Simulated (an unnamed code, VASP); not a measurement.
# One calculation of ZrN, two programs

```
Zr N
1.0
     0.00000    2.27967    2.27967
     2.27967    0.00000    2.27967
     2.27967    2.27967    0.00000
Zr N
1 1
Cartesian
  2.2797 2.2797 2.2797
  0.0000 0.0000 0.0000
```

Alike in both runs: functional PBE; dispersion D3(BJ); k mesh 20 × 20 × 20; occupations gaussian, width 0.1 eV; no spin polarisation.

The unnamed code relaxed the structure, and its values are those at the end. VASP's run is a single point on that final structure, the one shown.

|  | VASP | unnamed code |
| --- | --- | --- |
| version | VASP 6.6.1 | unnamed code |
| potentials or method | VASP PAW PBE potentials, release 64 (Zr_sv, N) | scalar-relativistic, plane waves, PAW |
| plane-wave cutoff (eV) | 600 | 420 |
| valence electrons in the cell | 17 | 17 |

VASP gave:

| Property | Result |
| --- | --- |
| gap on the k mesh at the Fermi level (eV) | none |
| pressure (GPa) | 0.1 |

Question: Estimate the unnamed code's values.

Answer: gap on the k mesh at the Fermi level (eV): none; pressure (GPa): -0.1.

A gap of «none» marks a metal or a gap that the smearing closes.

Run times:

|  | unnamed code | VASP |
| --- | --- | --- |
| wall time | 27 s | not given |
| run on | 1 thread | 1 core |
| processor | Arm Neoverse V1 | Intel Xeon Platinum 8488C (Sapphire Rapids) |
| launch command | `dft run input.yaml --threads 1 --pin off --max-ram 2560MiB --backend cpu --events-out ev --progress --plain --runs-dir out` | `mpirun -np 1 vasp_std > vasp.out` |

Each time is that of a single run on a shared host, so it is rough. The unnamed code's time covers its whole relaxation, of 5 steps. The unnamed code was a development build. These times show the scale of the cost.
